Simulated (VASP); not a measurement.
## CoO: single point with PBEsol+D4

Crystal: CoO.

```
Co O
1.0
     0.00000    2.15955    2.15955
     2.15955    0.00000    2.15955
     2.15955    2.15955    0.00000
Co O
1 1
Direct
  0.00000 0.00000 0.00000
  0.50000 0.50000 0.50000
```

```
Program                : VASP 6.6.1
Task                   : single point
Functional             : PBEsol
Dispersion             : D4
Potentials or basis    : VASP PAW PBE potentials, release 64 (Co_sv, O_h)
Cutoff                 : 1340 eV
k mesh                 : 11 × 11 × 11
Occupations            : fermi-dirac, width 0.05 eV
Spin                   : collinear spin, ferromagnetic start
Starting moments       : [2.0, 0.0] μB
Dipole correction      : no
Further INCAR settings : ALGO = Normal; EDIFF = 1e-06; NBANDS = 22
```

| Item | Value |
| --- | --- |
| Pressure | -18.8 GPa |
| Band gap on the k mesh | zero (filled and empty bands overlap) |
| Net moment | 2.99 μB per cell |
| Site moments | Co +2.56; O +0.25 μB |
| Valence electrons inside the program's atomic spheres | Co 14.85; O 3.31 |
| Dispersion energy per atom | -0.153 eV |

Levels at points of the mesh, in eV from the Fermi level:
Spin up:
```csv
k point,band 9,band 10,band 11,band 12,band 13,band 14,band 15,band 16,band 17,band 18
"(0.00, 0.00, 0.00)",-3.12,-3.12,-3.10,-3.10,-3.10,0.56,16.34,17.49,17.49,17.49
```
Spin down:
| k point | band 7 | band 8 | band 9 | band 10 | band 11 | band 12 | band 13 | band 14 |
| --- | --- | --- | --- | --- | --- | --- | --- | --- |
| (0.00, 0.00, 0.00) | -2.49 | -2.49 | -1.03 | -1.03 | -1.03 | -0.06 | -0.06 | 1.12 |

It took 2.7 min on 1 thread of AMD EPYC 7R13 Processor (Zen 3), with other jobs on the host, peak memory 0.31 GiB.

Caveat: the cell stands under tension; the PAW data sets were made with another functional, which shifts forces and pressure a little; a cell with one magnetic atom can't hold antiferromagnetic order, which such compounds often take; semilocal functionals often make such compounds metallic where correlation or magnetic order opens a gap, which also shifts bond lengths. With open d or f shells a metallic result of PBEsol can be an artefact of self-interaction; +U or a hybrid may open a gap.
